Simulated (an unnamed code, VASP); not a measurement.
**Two plane-wave programs on KF**

```
CELL_PARAMETERS angstrom
0.00000 2.79679 2.79679
2.79679 0.00000 2.79679
2.79679 2.79679 0.00000
ATOMIC_POSITIONS crystal
K 0.00000 0.00000 0.00000
F 0.50000 0.50000 0.50000
```

Alike in both runs: task single point; functional PBE; k mesh 8 × 8 × 8; occupations gaussian, width 0.02 eV; no spin polarisation.

|  | VASP | unnamed code |
| --- | --- | --- |
| version | VASP 6.6.1 | unnamed code |
| potentials or method | VASP PAW PBE potentials, release 64 (K_sv, F) | scalar-relativistic, plane waves, PAW |
| plane-wave cutoff (eV) | 600 | 420 |
| valence electrons in the cell | 16 | 16 |

```tsv
	VASP	unnamed code	unnamed code less VASP
gap on the k mesh at the Fermi level (eV)	5.50	5.52	+0.012
least direct gap on the mesh (eV)	5.50	5.52	+0.012
pressure (GPa)	-2.2	-2.2	+0.07
```

Run times:

|  | VASP | unnamed code |
| --- | --- | --- |
| wall time | not given | 0.52 s |
| run on | 1 core | 1 thread |
| processor | Intel Xeon 8259CL | Intel Xeon 6975P-C (Granite Rapids) |
| launch command | `mpirun -np 1 vasp_std > vasp.out` | `dft run input.yaml --threads 1 --pin off --max-ram 2560MiB --backend cpu --events-out ev --progress --plain --runs-dir out` |

Each time is that of a single run on a shared host, so it is rough. A run may also have computed things that aren't shown. The unnamed code was a development build. These times show the scale of the cost.
